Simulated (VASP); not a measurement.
# ZnCu (F-43m) in VASP: single point with PBE

Aim: the single point of ZnCu with PBE.

Everything below comes from runs of VASP 6.6.1. Logs are shortened: lines on timing, memory, paths and dates and some standing lists are left out, and cuts for length are marked.

**1. The cell of the first run**

It takes space group F-43m (No. 216, cubic). Conventional cell: a = 5.551 Å, b = 5.551 Å, c = 5.551 Å, α = 90.00°, β = 90.00°, γ = 90.00°. Within 3.2 Å of Zn (site symmetry -43m) lie 4 Cu at 2.40 Å. Within 3.2 Å of Cu (site symmetry -43m) lie 4 Zn at 2.40 Å.

**2. Single point, PBE**

The input, INCAR:

```
SYSTEM = ZnCu
  ALGO = Normal
  EDIFF = 1E-6
  ENCUT = 600
  GGA = PE
  GGA_COMPAT = .FALSE.
  ISIF = 2
  ISMEAR = 0
  LASPH = .TRUE.
  LCHARG = .FALSE.
  LREAL = .FALSE.
  LWAVE = .FALSE.
  NBANDS = 56
  NELM = 120
  PREC = Accurate
  SIGMA = 0.2
```

The input, KPOINTS:

```
k-points
0
G
  6 4 4
  0 0 0
```

The input, POSCAR:

```
ZnCu
1.0
    0.0000000000      2.7755388651      2.7755388651
    5.5510777301      2.7755388651     -2.7755388651
   -5.5510777301      2.7755388651     -2.7755388651
Zn Cu
4 4
Direct
    0.0000000000      0.5000000000      0.5000000000
    0.5000000000      1.0000000000      0.5000000000
    0.5000000000      0.5000000000      0.0000000000
    0.0000000000      0.0000000000      0.0000000000
    0.5000000000      0.3750000000      0.6250000000
    0.0000000000      0.8750000000      0.6250000000
    0.0000000000      0.3750000000      0.1250000000
    0.5000000000      0.8750000000      0.1250000000
```

Potentials or basis: VASP PAW PBE potentials, release 64 (Zn, Cu).

Command:

```
$ cat potpaw_PBE.64/Zn/POTCAR potpaw_PBE.64/Cu/POTCAR > POTCAR
$ mpirun -np 1 vasp_std > vasp.out
```

OUTCAR:

```text
SYSTEM = ZnCu
   EDIFF = 1E-6
   ENCUT = 600
   GGA = PE
   ISIF = 2
   ISMEAR = 0
   LASPH = .TRUE.
   LREAL = .FALSE.
   NELM = 120
   PREC = Accurate

 ion  position               nearest neighbor table
   1  0.000  0.500  0.500-   5 2.40   6 2.40   7 2.40   5 2.40
   2  0.500  0.000  0.500-   5 2.40   6 2.40   8 2.40   6 2.40
   3  0.500  0.500  0.000-   5 2.40   7 2.40   8 2.40   7 2.40
   4  0.000  0.000  0.000-   6 2.40   7 2.40   8 2.40   8 2.40
   5  0.500  0.375  0.625-   1 2.40   2 2.40   3 2.40   1 2.40
   6  0.000  0.875  0.625-   1 2.40   2 2.40   4 2.40   2 2.40
   7  0.000  0.375  0.125-   1 2.40   3 2.40   4 2.40   3 2.40
   8  0.500  0.875  0.125-   2 2.40   3 2.40   4 2.40   4 2.40

  LATTYP: Found a base centered orthorhombic cell.
 ALAT       =     7.8504094118
 B/A-ratio  =     1.4142135623
 C/A-ratio  =     0.5000000000

  Lattice vectors:

 A1 = (   5.5510777301,   2.7755388651,  -2.7755388651)
 A2 = (  -5.5510777301,   2.7755388651,  -2.7755388651)
 A3 = (   0.0000000000,   2.7755388651,   2.7755388651)

Analysis of symmetry for initial positions (statically):
=====================================================================
 Subroutine PRICEL returns following result:

  LATTYP: Found a face centered cubic cell.
 ALAT       =     5.5510777302

  Lattice vectors:

 A1 = (   2.7755388651,   0.0000000000,  -2.7755388651)
 A2 = (   0.0000000000,   2.7755388651,  -2.7755388651)
 A3 = (   2.7755388651,   2.7755388651,   0.0000000000)

   4 primitive cells build up your supercell.

 Routine SETGRP: Setting up the symmetry group for a
 base centered orthorhombic supercell.

 Subroutine GETGRP returns: Found  4 space group operations
 (whereof  4 operations were pure point group operations)
 out of a pool of  8 trial point group operations.

The static configuration has the point symmetry C_2v.

Analysis of symmetry for dynamics (positions and initial velocities):
=====================================================================
 Subroutine PRICEL returns following result:

  LATTYP: Found a face centered cubic cell.
 ALAT       =     5.5510777302

  Lattice vectors:

 A1 = (   2.7755388651,   0.0000000000,  -2.7755388651)
 A2 = (   0.0000000000,   2.7755388651,  -2.7755388651)
 A3 = (   2.7755388651,   2.7755388651,   0.0000000000)

   4 primitive cells build up your supercell.

 Routine SETGRP: Setting up the symmetry group for a
 base centered orthorhombic supercell.

 Subroutine GETGRP returns: Found  4 space group operations
 (whereof  4 operations were pure point group operations)
 out of a pool of  8 trial point group operations.

The dynamic configuration has the point symmetry C_2v.

 Subroutine INISYM returns: Found  4 space group operations
 (whereof  4 operations are pure point group operations),
 and found     4 'primitive' translations

----------------------------------------------------------------------------------------

                                     Primitive cell

  volume of cell :      42.7634

  direct lattice vectors                    reciprocal lattice vectors
     2.775538865  0.000000000 -2.775538865     0.180145199 -0.180145199 -0.180145199
     0.000000000  2.775538865 -2.775538865    -0.180145199  0.180145199 -0.180145199
     2.775538865  2.775538865  0.000000000     0.180145199  0.180145199  0.180145199

  length of vectors
     3.925204706  3.925204706  3.925204706     0.312020637  0.312020637  0.312020637

  position of ions in fractional coordinates (direct lattice)
     0.000000000  0.000000000  1.000000000
     0.250000000  0.250000000  0.250000000

  ion indices of the primitive-cell ions
   primitive index   ion index
                 1           1
                 2           6

----------------------------------------------------------------------------------------

 KPOINTS: k-points

Automatic generation of k-mesh.
 Grid dimensions read from file:
 generate k-points for:    6    4    4

 Generating k-lattice:

  Cartesian coordinates                     Fractional coordinates (reciprocal lattice)
     0.000000000  0.030024200  0.030024200     0.166666667  0.000000000  0.000000000
     0.022518150  0.022518150 -0.022518150     0.000000000  0.250000000  0.000000000
    -0.022518150  0.022518150 -0.022518150     0.000000000  0.000000000  0.250000000

  Length of vectors
     0.042460631  0.039002580  0.039002580

  Shift w.r.t. Gamma in fractional coordinates (k-lattice)
     0.000000000  0.000000000  0.000000000

 Subroutine IBZKPT returns following result:
 ===========================================

 Found     28 irreducible k-points:

 Following reciprocal coordinates:
            Coordinates               Weight
  0.000000  0.000000  0.000000      1.000000
  0.166667  0.000000  0.000000      2.000000
  0.333333  0.000000  0.000000      2.000000
  0.500000  0.000000  0.000000      1.000000
  0.000000  0.250000  0.000000      4.000000
  0.166667  0.250000  0.000000      8.000000
[... 16 lines left out ...]
  0.333333 -0.250000  0.250000      4.000000
  0.500000 -0.250000  0.250000      2.000000
 [... further k-points ...]
   k-points           NKPTS =     28   k-points in BZ     NKDIM =     28   number of bands    NBANDS=     56
   number of dos      NEDOS =    301   number of ions     NIONS =      8
   total plane-waves  NPLWV =  93312
   dimension x,y,z NGX =    32 NGY =   54 NGZ =   54
   dimension x,y,z NGXF=    64 NGYF=  108 NGZF=  108
   ions per type =               4   4
   NGX,Y,Z   is equivalent  to a cutoff of  13.55, 13.20, 13.20 a.u.
   NGXF,Y,Z  is equivalent  to a cutoff of  27.11, 26.41, 26.41 a.u.
 SYSTEM =  ZnCu
   PREC   = accura    normal or accurate (medium, high low for compatibility)
   ISTART =      0    job   : 0-new  1-cont  2-samecut
   ICHARG =      2    charge: 1-file 2-atom 10-const
   ISPIN  =      1    spin polarized calculation?
   LNONCOLLINEAR =      F non collinear calculations
   LSORBIT =      F    spin-orbit coupling
   LASPH  =      T    aspherical Exc in radial PAW
   ENCUT  =  600.0 eV  44.10 Ry    6.64 a.u.   7.84 13.58 13.58*2*pi/ulx,y,z
   NELM   =    120;   NELMIN=  2; NELMDL= -5     # of ELM steps
   EDIFF  = 0.1E-05   stopping-criterion for ELM
   LREAL  =      F    real-space projection
   EDIFFG = 0.1E-04   stopping-criterion for IOM
   NSW    =      0    number of steps for IOM
   IBRION =     -1    ionic relax: 0-MD 1-quasi-New 2-CG
   NFREE  =      0    steps in history (QN), initial steepest desc. (CG)
   ISIF   =      2    stress and relaxation
   ISYM   =      2    0-nonsym 1-usesym 2-fastsym
   POTIM  = 0.5000    time-step for ionic-motion
   TEBEG  =    0.0;   TEEND  =   0.0 temperature during run
   PSTRESS=    0.0 pullay stress
   NELECT =      92.0000    total number of electrons
   NUPDOWN=      -1.0000    fix difference up-down
   EMIN   =  10.00;   EMAX   =-10.00  energy-range for DOS
   EFERMI =   0.00;   METHOD = LEGACY
   ISMEAR =     0;   SIGMA  =   0.20  broadening in eV -4-tet -1-fermi 0-gaus
   EFERMI_NEDOS =   21; number of points for ismear=-14 and -15
   IALGO  =     38    algorithm
   IMIX   =      4    mixing-type and parameters
     AMIX     =   0.40;   BMIX     =  1.00
     AMIX_MAG =   1.60;   BMIX_MAG =  1.00
  volume/ion in A,a.u.               =      21.38       144.29
  Fermi-wavevector in a.u.,A,eV,Ry     =   1.331354  2.515894 24.116365  1.772503
  Thomas-Fermi vector in A             =   2.460371
   LORBIT       =      0    0 simple, 1 ext, 2 COOP (PROOUT), +10 PAW based schemes
   GGA     = PE    functional components
   LHFCALC =     F    Hartree Fock is set to
   AEXX    =    0.0000 exact exchange contribution
   IVDW    =     0    specifies the selected vdW correction
   LEPSILON=     F    determine dielectric tensor
   LRPA    =     F    only Hartree local field effects (RPA)
 non-spin polarized calculation
 Gauss-broadening in eV      SIGMA  =   0.20
  energy-cutoff  :      600.00
  volume of cell :      171.05
 maximum number of plane-waves:      5772
 NGX is ok and might be reduce to    32
   NGX = 15   NGY = 27   NGZ = 27

 number of electron      92.0000075 magnetization

 Free energy of the ion-electron system (eV)
  ---------------------------------------------------
  ext. energy  EPLUGINS =         0.00000000
  ---------------------------------------------------
  free energy    TOTEN  =       -14.24920904 eV

  energy without entropy =      -14.20122736  energy(sigma->0) =      -14.22521820

 E-fermi :   1.2989     XC(G=0):  -9.4614

 val. band max:        1.2203018927   @ k =   0.1667   0.5000   0.0000
 cond. band min:       1.3569176946   @ k =   0.1667   0.2500   0.0000
 fundamental gap:      0.1366158019
 Fermi energy:         1.2988772560

 k-point     1 :       0.0000    0.0000    0.0000
  band No.  band energies     occupation
      1      -5.5674      2.00000
      2      -5.5671      2.00000
      3      -5.5447      2.00000
      4      -5.5447      2.00000
      5      -5.4606      2.00000
      6      -5.4598      2.00000
[... 48 lines left out ...]
     55       7.6118      0.00000
     56       8.8495      0.00000

 k-point     2 :       0.1667    0.0000    0.0000
  band No.  band energies     occupation
      1      -5.5491      2.00000
      2      -5.5260      2.00000
      3      -5.5260      2.00000
      4      -5.5001      2.00000
      5      -5.4573      2.00000
      6      -5.4541      2.00000
[... 48 lines left out ...]
     55       6.9861      0.00000
     56       7.7460      0.00000

 k-point     3 :       0.3333    0.0000    0.0000
  band No.  band energies     occupation
      1      -5.5135      2.00000
      2      -5.5008      2.00000
      3      -5.5008      2.00000
      4      -5.4998      2.00000
      5      -5.4675      2.00000
      6      -5.4675      2.00000
[... 1172 lines left out ...]
 k-point    23 :       0.3333   -0.2500    0.2500
  band No.  band energies     occupation
      1      -5.5366      2.00000
      2      -5.5366      2.00000
      3      -5.5249      2.00000
      4      -5.5200      2.00000
      5      -5.4503      2.00000
      6      -5.4455      2.00000
[... 48 lines left out ...]
     55       6.5873      0.00000
     56       7.2729      0.00000

 k-point    24 :       0.5000   -0.2500    0.2500
  band No.  band energies     occupation
      1      -5.5453      2.00000
      2      -5.5453      2.00000
      3      -5.5263      2.00000
      4      -5.5263      2.00000
      5      -5.4450      2.00000
      6      -5.4450      2.00000
[... 48 lines left out ...]
     55       6.5021      0.00000
     56       6.5021      0.00000

 [... further k-points ...]

------------------------ aborting loop because EDIFF is reached ----------------------------------------

  FORCE on cell =-STRESS in cart. coord.  units (eV):
  Direction    XX          YY          ZZ          XY          YZ          ZX
  --------------------------------------------------------------------------------------
  -------------------------------------------------------------------------------------
  Total        0.5019644      0.1269445      0.1269445      0.0000000     -0.3644630      0.0000000
  in kB        4.7016634      1.1890295      1.1890295      0.0000000     -3.4137530      0.0000000
  external PRESSURE =       2.3599075 kB  Pullay stress =       0.0000000 kB

 VOLUME and BASIS-vectors are now :
 -----------------------------------------------------------------------------
  energy-cutoff  :      600.00
  volume of cell :      171.05
      direct lattice vectors                 reciprocal lattice vectors
     0.000000000  2.775538865  2.775538865     0.000000000  0.180145199  0.180145199
     5.551077730  2.775538865 -2.775538865     0.090072599  0.090072599 -0.090072599
    -5.551077730  2.775538865 -2.775538865    -0.090072599  0.090072599 -0.090072599

 POSITION                                       TOTAL-FORCE (eV/Angst)
 -----------------------------------------------------------------------------------
      0.00000      2.77554     -2.77554         0.008645      0.000000      0.000000
     -2.77554      2.77554      0.00000         0.008645      0.000000      0.000000
      2.77554      2.77554      0.00000         0.008645      0.000000      0.000000
      0.00000      0.00000      0.00000         0.008645      0.000000      0.000000
     -1.38777      4.16331     -1.38777        -0.008645      0.000000      0.000000
      1.38777      4.16331     -4.16331        -0.008645      0.000000      0.000000
      1.38777      1.38777     -1.38777        -0.008645      0.000000      0.000000
      4.16331      4.16331     -1.38777        -0.008645      0.000000      0.000000
 -----------------------------------------------------------------------------------
    total drift:                                0.000419      0.000001     -0.000001

  FREE ENERGIE OF THE ION-ELECTRON SYSTEM (eV)
  ---------------------------------------------------
  free  energy   TOTEN  =       -14.2492090365 eV

  energy  without entropy=      -14.2012273597  energy(sigma->0) =      -14.22521820
```

It took 4.9 min on 1 thread of Intel Xeon (Emerald Rapids), shared host; peak memory 0.46 GiB.

Results:

- Free energy: -14.2492 eV
- Pressure: 0.2 GPa
- Band gap on the k mesh: zero (bands 46 and 47 overlap by 2.46 eV)

Levels at points of the mesh, in eV from the Fermi level:
```csv
k point,band 43,band 44,band 45,band 46,band 47,band 48,band 49,band 50
"(0.00, 0.00, 0.00)",-2.12,-1.67,-1.67,-1.37,-0.92,2.57,2.57,5.32
"(0.50, 0.00, 0.00)",-0.89,-0.89,-0.76,-0.76,0.98,0.98,1.05,1.05
"(0.00, 0.50, 0.00)",-1.89,-1.89,-0.29,-0.29,2.17,2.17,2.29,2.29
"(0.50, 0.50, 0.00)",-1.90,-1.90,-0.29,-0.29,-0.29,-0.29,2.17,2.17
"(0.00, 0.50, 0.50)",-2.09,-2.09,0.98,0.98,1.61,1.61,3.68,3.68
"(0.50, 0.50, 0.50)",-1.67,-1.67,-1.37,-1.37,-0.93,-0.93,2.57,2.57
```

The gap in the log of VASP goes by the Fermi energy; the results here count the filled bands.